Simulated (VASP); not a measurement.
# MgRe (P-6m2) in VASP: notebook

The runs below take MgRe through single point, relaxation of cell and atoms, with PBE.

Everything below comes from runs of VASP 6.6.1. Logs are shortened: lines on timing, memory, paths and dates and some standing lists are left out, and cuts for length are marked.

## Step 1: The cell of the first run

It takes space group P-6m2 (No. 187, hexagonal). The conventional cell has a = 2.797 Å, b = 2.797 Å, c = 4.750 Å, α = 90.00°, β = 90.00°, γ = 120.00°. Within 3.7 Å of Mg (site symmetry -6m2) lie 6 Mg at 2.80 Å and 6 Re at 2.87 Å. Re (site symmetry -6m2) has 6 Re at 2.80 Å and 6 Mg at 2.87 Å within 3.7 Å.

The cell was generated, and may not be a known phase.

## Step 2: Single point, PBE

INCAR

```
PREC     = Accurate       # precision mode
ENCUT    = 600            # plane-wave cutoff, eV
EDIFF    = 1E-6           # SCF threshold, eV
ISMEAR   = 0              # smearing method
SIGMA    = 0.2            # smearing width, eV
LREAL    = False          # projectors in reciprocal space
LASPH    = True           # aspherical terms in the spheres
NELM     = 120            # most SCF steps
ALGO     = Normal         # electronic algorithm
ISIF     = 2              # what is computed and relaxed
LWAVE    = False          # write WAVECAR
LCHARG   = False          # write CHGCAR
GGA      = PE             # functional
NBANDS   = 12             # bands
GGA_COMPAT= False
```

KPOINTS

```
regular mesh
0
Gamma
  7 7 4
```

POSCAR

```
MgRe
1.0
    2.7973299003      0.0000000000      0.0000000000
   -1.3986649501      2.4225587564      0.0000000000
    0.0000000000      0.0000000000      4.7504529077
Mg Re
1 1
Direct
    0.0000000000      0.0000000000      0.5000000000
    0.6666666667      0.3333333333      0.0000000000
```

Potentials or basis: VASP PAW PBE potentials, release 64 (Mg, Re).

Command:

```
$ cat potpaw_PBE.64/Mg/POTCAR potpaw_PBE.64/Re/POTCAR > POTCAR
$ mpirun -np 1 vasp_std > vasp.out
```

OUTCAR:

```text
PREC = Accurate
   ENCUT = 600
   EDIFF = 1E-6
   ISMEAR = 0
   LREAL = False
   LASPH = True
   NELM = 120
   ISIF = 2
   GGA = PE

 ion  position               nearest neighbor table
   1  0.000  0.000  0.500-   2 2.87   2 2.87   2 2.87   2 2.87   2 2.87   2 2.87
   2  0.667  0.333  0.000-   1 2.87   1 2.87   1 2.87   1 2.87   1 2.87   1 2.87

  LATTYP: Found a hexagonal cell.
 ALAT       =     2.7973299003
 C/A-ratio  =     1.6982097489

  Lattice vectors:

 A1 = (   2.7973299003,   0.0000000000,   0.0000000000)
 A2 = (  -1.3986649501,   2.4225587564,   0.0000000000)
 A3 = (   0.0000000000,   0.0000000000,   4.7504529077)

Analysis of symmetry for initial positions (statically):
=====================================================================
 Subroutine PRICEL returns:
 Original cell was already a primitive cell.

 Routine SETGRP: Setting up the symmetry group for a
 hexagonal supercell.

 Subroutine GETGRP returns: Found 12 space group operations
 (whereof 12 operations were pure point group operations)
 out of a pool of 24 trial point group operations.

The static configuration has the point symmetry D_3h.

Analysis of symmetry for dynamics (positions and initial velocities):
=====================================================================
 Subroutine PRICEL returns:
 Original cell was already a primitive cell.

 Routine SETGRP: Setting up the symmetry group for a
 hexagonal supercell.

 Subroutine GETGRP returns: Found 12 space group operations
 (whereof 12 operations were pure point group operations)
 out of a pool of 24 trial point group operations.

The dynamic configuration has the point symmetry D_3h.

 Subroutine INISYM returns: Found 12 space group operations
 (whereof 12 operations are pure point group operations),
 and found     1 'primitive' translations

----------------------------------------------------------------------------------------

                                     Primitive cell

  volume of cell :      32.1924

  direct lattice vectors                    reciprocal lattice vectors
     2.797329900  0.000000000  0.000000000     0.357483756  0.206393343  0.000000000
    -1.398664950  2.422558756  0.000000000     0.000000000  0.412786686  0.000000000
     0.000000000  0.000000000  4.750452908     0.000000000  0.000000000  0.210506244

[... 88 lines left out ...]
   ISIF   =      2    stress and relaxation
   ISYM   =      2    0-nonsym 1-usesym 2-fastsym
   POTIM  = 0.5000    time-step for ionic-motion
   TEBEG  =    0.0;   TEEND  =   0.0 temperature during run
   PSTRESS=    0.0 pullay stress
   NELECT =       9.0000    total number of electrons
   NUPDOWN=      -1.0000    fix difference up-down
   EMIN   =  10.00;   EMAX   =-10.00  energy-range for DOS
   EFERMI =   0.00;   METHOD = LEGACY
   ISMEAR =     0;   SIGMA  =   0.20  broadening in eV -4-tet -1-fermi 0-gaus
   EFERMI_NEDOS =   21; number of points for ismear=-14 and -15
   IALGO  =     38    algorithm
   IMIX   =      4    mixing-type and parameters
     AMIX     =   0.40;   BMIX     =  1.00
     AMIX_MAG =   1.60;   BMIX_MAG =  1.00
  volume/ion in A,a.u.               =      16.10       108.62
  Fermi-wavevector in a.u.,A,eV,Ry     =   1.070462  2.022880 15.590770  1.145889
  Thomas-Fermi vector in A             =   2.206173
   LORBIT       =      0    0 simple, 1 ext, 2 COOP (PROOUT), +10 PAW based schemes
   GGA     = PE    functional components
   LHFCALC =     F    Hartree Fock is set to
   AEXX    =    0.0000 exact exchange contribution
   IVDW    =     0    specifies the selected vdW correction
   LEPSILON=     F    determine dielectric tensor
   LRPA    =     F    only Hartree local field effects (RPA)
 non-spin polarized calculation
 Gauss-broadening in eV      SIGMA  =   0.20
  energy-cutoff  :      600.00
  volume of cell :       32.19
 maximum number of plane-waves:      1099
 NGX is ok and might be reduce to    24

 number of electron       9.0000000 magnetization

 Free energy of the ion-electron system (eV)
  ---------------------------------------------------
  ext. energy  EPLUGINS =         0.00000000
  ---------------------------------------------------
  free energy    TOTEN  =       -13.23992322 eV

  energy without entropy =      -13.19870480  energy(sigma->0) =      -13.21931401

 E-fermi :   5.4780     XC(G=0): -11.4605

 val. band max:        5.4604717007   @ k =   0.2857   0.1429   0.2500
 cond. band min:       5.4880017700   @ k =   0.4286   0.0000   0.2500
 fundamental gap:      0.0275300693
 Fermi energy:         5.4780326645

 k-point     1 :       0.0000    0.0000    0.0000
  band No.  band energies     occupation
      1      -3.1509      2.00000
      2       0.7321      2.00000
      3       4.3815      2.00000
      4       4.6399      2.00000
      5       4.6399      2.00000
      6       7.2749      0.00000
      7       7.2749      0.00000
      8       9.0652      0.00000
      9      19.9960      0.00000
     10      20.5578      0.00000
     11      20.5578      0.00000
     12      22.1691      0.00000
[... 331 lines left out ...]
 k-point    24 :       0.2857    0.2857    0.5000
  band No.  band energies     occupation
      1       2.0541      2.00000
      2       3.0541      2.00000
      3       3.6890      2.00000
      4       3.7578      2.00000
      5       4.8657      1.99999
      6       6.3927      0.00000
      7      10.1126      0.00000
      8      11.4854      0.00000
      9      12.4426      0.00000
     10      14.0834      0.00000
     11      14.2801      0.00000
     12      20.0630      0.00000

------------------------ aborting loop because EDIFF is reached ----------------------------------------

  FORCE on cell =-STRESS in cart. coord.  units (eV):
  Direction    XX          YY          ZZ          XY          YZ          ZX
  --------------------------------------------------------------------------------------
  -------------------------------------------------------------------------------------
  Total       -0.0696453     -0.0696453     -0.1963894     -0.0000000      0.0000000      0.0000000
  in kB       -3.4661645     -3.4661645     -9.7740749     -0.0000000      0.0000000      0.0000000
  external PRESSURE =      -5.5688013 kB  Pullay stress =       0.0000000 kB

 VOLUME and BASIS-vectors are now :
 -----------------------------------------------------------------------------
  energy-cutoff  :      600.00
  volume of cell :       32.19
      direct lattice vectors                 reciprocal lattice vectors
     2.797329900  0.000000000  0.000000000     0.357483756  0.206393343  0.000000000
    -1.398664950  2.422558756  0.000000000     0.000000000  0.412786686  0.000000000
     0.000000000  0.000000000  4.750452908     0.000000000  0.000000000  0.210506244

 POSITION                                       TOTAL-FORCE (eV/Angst)
 -----------------------------------------------------------------------------------
      0.00000      0.00000      2.37523        -0.000000     -0.000000      0.000000
      1.39866      0.80752      0.00000         0.000000      0.000000      0.000000
 -----------------------------------------------------------------------------------
    total drift:                               -0.000000      0.000000      0.000000

  FREE ENERGIE OF THE ION-ELECTRON SYSTEM (eV)
  ---------------------------------------------------
  free  energy   TOTEN  =       -13.2399232218 eV

  energy  without entropy=      -13.1987047962  energy(sigma->0) =      -13.21931401
```

stdout:

```text
POSCAR found type information on POSCAR MgRe
 POSCAR found :  2 types and       2 ions
 scaLAPACK will be used
 LDA part: xc-table for (Slater+PW92), standard interpolation
 POSCAR, INCAR and KPOINTS ok, starting setup
 FFT: planning ... GRIDC
 FFT: planning ... GRID_SOFT
 FFT: planning ... GRID
 WAVECAR not read
 entering main loop
```

Wall time 11 s (1 thread of Intel Xeon (Emerald Rapids), shared host); peak memory 0.16 GiB.

What came out:

```yaml
Free_energy: -13.2399 eV
Pressure: -0.6 GPa
Band_gap_on_the_k_mesh: zero (an odd number of electrons rules out a gap without spin polarisation)
```

Stress tensor (GPa, compression positive):
```
-0.35  0.00  0.00
 0.00 -0.35  0.00
 0.00  0.00 -0.98
```

Caveat: the k points lie up to 0.37 Å⁻¹ apart, too coarse for converged energies and pressures of a metal; spin-orbit coupling is left out, which moves the levels of the heavy elements.

## Step 3: Relaxation of cell and atoms, PBE

This run uses another cell than the first one, of 21.54 Å³/atom.

INCAR

```
SYSTEM = MgRe
  ALGO = Normal
  EDIFF = 1E-7
  EDIFFG = -0.08
  ENCUT = 600
  GGA = PE
  GGA_COMPAT = .FALSE.
  IBRION = 2
  ISIF = 3
  ISMEAR = 0
  LASPH = .TRUE.
  LCHARG = .FALSE.
  LREAL = .FALSE.
  LWAVE = .FALSE.
  NELM = 120
  NELMIN = 4
  NSW = 36
  PREC = Accurate
  SIGMA = 0.2
```

KPOINTS

```
k-points
0
G
  7 7 4
  0 0 0
```

POSCAR

```
MgRe
1.0
    3.1422150200      0.0000000000      0.0000000000
   -1.5711075100      2.7212380300      0.0000000000
    0.0000000000      0.0000000000      5.0392834700
Mg Re
1 1
Direct
    0.3333333300      0.6666666700      0.0000000000
    0.6666666700      0.3333333300      0.5000000000
```

Potentials or basis: VASP PAW PBE potentials, release 64 (Mg, Re).

Command:

```
$ cat potpaw_PBE.64/Mg/POTCAR potpaw_PBE.64/Re/POTCAR > POTCAR
$ mpirun -np 1 vasp_std > vasp.out
```

Wall time 72 s (1 thread of Intel Xeon (Emerald Rapids), shared host); peak memory 0.19 GiB.

The run converged. Its results:

| Property | Result |
| --- | --- |
| Free energy | -13.2404 eV |
| Relaxed volume | 16.01 Å³/atom |
| Relaxed cell | a = 2.792 Å, b = 2.792 Å, c = 4.742 Å, α = 90.00°, β = 90.00°, γ = 120.00° |
| Space group after relaxing (to 0.1 Å) | P-6m2 (No. 187) |
| Energy gained by relaxing | 621.7 meV/atom |
| Ionic steps | 6 |
| Pressure after relaxing | 0.4 GPa |
| Band gap on the k mesh | zero (an odd number of electrons rules out a gap without spin polarisation) |

Stress tensor (GPa, compression positive):
```
 0.71  0.00  0.00
 0.00  0.71  0.00
 0.00  0.00 -0.20
```

Step by step:
| step | energy change (eV) | largest force (eV/Å) | pressure (GPa) | volume (Å³) |
| --- | --- | --- | --- | --- |
| 1 | 0.0000 | 0.0000 | -25.67 | 43.09 |
| 2 | 0.1727 | 0.0000 | 76.58 | 24.89 |
| 3 | -1.2375 | 0.0000 | -2.29 | 32.46 |
| 4 | -1.2413 | 0.0000 | -0.53 | 32.12 |
| 5 | -1.2417 | 0.0000 | 0.53 | 31.93 |
| 6 | -1.2434 | 0.0000 | 0.41 | 32.02 |

Final structure:
```xyz
2
Lattice="2.7920 0.0000 0.0000 -1.3960 2.4179 0.0000 0.0000 0.0000 4.7424" Properties=species:S:1:pos:R:3 pbc="T T T"
Mg    0.0000    1.6120    4.7424
Re    1.3960    0.8060    2.3712
```

Levels at points of the mesh, in eV from the Fermi level:
```tsv
k point	band 3	band 4	band 5	band 6	band 7	band 8
(0.00, 0.00, 0.00)	-1.10	-0.85	-0.85	1.81	1.81	3.61
(0.00, 0.00, 0.50)	-2.70	-0.84	-0.84	1.76	1.76	6.84
```

Caveat: the volume moved by over 15 % at a fixed basis, so the end points are rough; spin-orbit coupling is left out, which moves the levels of the heavy elements.

## Step 4: Relaxation of cell and atoms, PBE

This run uses another cell than the first one, of 22.59 Å³/atom.

INCAR

```
ALGO     = Normal         # electronic algorithm
EDIFF    = 1E-7           # SCF threshold, eV
EDIFFG   = -0.08          # ionic threshold
ENCUT    = 600            # plane-wave cutoff, eV
GGA      = PE             # functional
GGA_COMPAT= False        
IBRION   = 2              # ionic algorithm
ISIF     = 3              # what is computed and relaxed
ISMEAR   = 0              # smearing method
LASPH    = True           # aspherical terms in the spheres
LCHARG   = False          # write CHGCAR
LREAL    = False          # projectors in reciprocal space
LWAVE    = False          # write WAVECAR
NELM     = 120            # most SCF steps
NELMIN   = 4            
NSW      = 36             # ionic steps
PREC     = Accurate       # precision mode
SIGMA    = 0.2            # smearing width, eV
```

KPOINTS

```
k-points
0
Gamma
  7 7 4
```

POSCAR

```
MgRe
1.0
    3.2148626200      0.0000000000      0.0000000000
   -1.6074313100      2.7841527000      0.0000000000
    0.0000000000      0.0000000000      5.0482525300
Mg Re
1 1
Direct
    0.0000000000      0.0000000000      0.5000000000
    0.6666666700      0.3333333300      0.0000000000
```

Command:

```
$ cat potpaw_PBE.64/Mg/POTCAR potpaw_PBE.64/Re/POTCAR > POTCAR
$ mpirun -np 1 vasp_std > vasp.out
```

It took 86 s on 1 thread of Intel Xeon 8481C, shared host; peak memory 0.19 GiB.

It converged, with:

| Item | Value |
| --- | --- |
| Free energy | -13.2406 eV |
| Relaxed volume | 16.03 Å³/atom |
| Relaxed cell | a = 2.796 Å, b = 2.796 Å, c = 4.736 Å, α = 90.00°, β = 90.00°, γ = 120.00° |
| Space group after relaxing (to 0.1 Å) | P-6m2 (No. 187) |
| Energy gained by relaxing | 814.8 meV/atom |
| Ionic steps | 9 |
| Pressure after relaxing | 0.0 GPa |
| Band gap on the k mesh | zero (an odd number of electrons rules out a gap without spin polarisation) |

Step by step:
| step | energy change (eV) | largest force (eV/Å) | pressure (GPa) | volume (Å³) |
| --- | --- | --- | --- | --- |
| 1 | 0.0000 | 0.0000 | -26.41 | 45.19 |
| 2 | -0.2349 | 0.0000 | 76.17 | 24.87 |
| 3 | -1.6164 | 0.0000 | -2.07 | 32.38 |
| 4 | -1.6206 | 0.0000 | -0.24 | 32.03 |
| 5 | -1.6211 | 0.0000 | 1.01 | 31.80 |
| 6 | -1.6284 | 0.0000 | 0.84 | 31.95 |
| 7 | -1.6292 | 0.0000 | 0.84 | 31.91 |
| 8 | -1.6291 | 0.0000 | -0.96 | 32.26 |
| 9 | -1.6297 | 0.0000 | 0.01 | 32.07 |

Final structure:
```
Mg Re
1.0
     2.79635    0.00000    0.00000
    -1.39817    2.42171    0.00000
     0.00000    0.00000    4.73552
Mg Re
1 1
Cartesian
  0.0000 0.0000 2.3678
  1.3982 0.8072 4.7355
```

Levels at points of the mesh, in eV from the Fermi level:
| k point | band 3 | band 4 | band 5 | band 6 | band 7 | band 8 |
| --- | --- | --- | --- | --- | --- | --- |
| (0.00, 0.00, 0.00) | -1.07 | -0.84 | -0.84 | 1.80 | 1.80 | 3.66 |
| (0.00, 0.00, 0.50) | -2.67 | -0.84 | -0.84 | 1.75 | 1.75 | 6.89 |

Caveat: the volume moved by over 15 % at a fixed basis, so the end points are rough; spin-orbit coupling is left out, which moves the levels of the heavy elements.

## Step 5: Summary

```csv
task,cell,gap on the mesh (eV),pressure (GPa),relaxed volume (Å³/atom)
single point,"a = 2.797, b = 2.797, c = 4.750 Å, angles 90.0, 90.0, 120.0°, 2 atoms",none,-0.6,-
relaxation of cell and atoms,"relaxed from a = 3.142, b = 3.142, c = 5.039 Å, angles 90.0, 90.0, 120.0°, 2 atoms",none,0.4,16.01
relaxation of cell and atoms,"relaxed from a = 3.215, b = 3.215, c = 5.048 Å, angles 90.0, 90.0, 120.0°, 2 atoms",none,0.0,16.03
```

Alike in all rows: level PBE; potentials or basis VASP PAW PBE potentials, release 64 (Mg, Re); no spin polarisation; k mesh 7 × 7 × 4; cutoff (eV) 600; smearing gaussian 0.2 eV.

Caveats: some runs use coarse meshes; spin-orbit coupling is left out, which moves the levels of the heavy elements; the volume moved by over 15 % at a fixed basis, so the end points are rough (at least some runs).

Total energies depend on the potentials used, so only differences within one code and one set of settings carry meaning.

The gap in the log of VASP goes by the Fermi energy; the results here count the filled bands.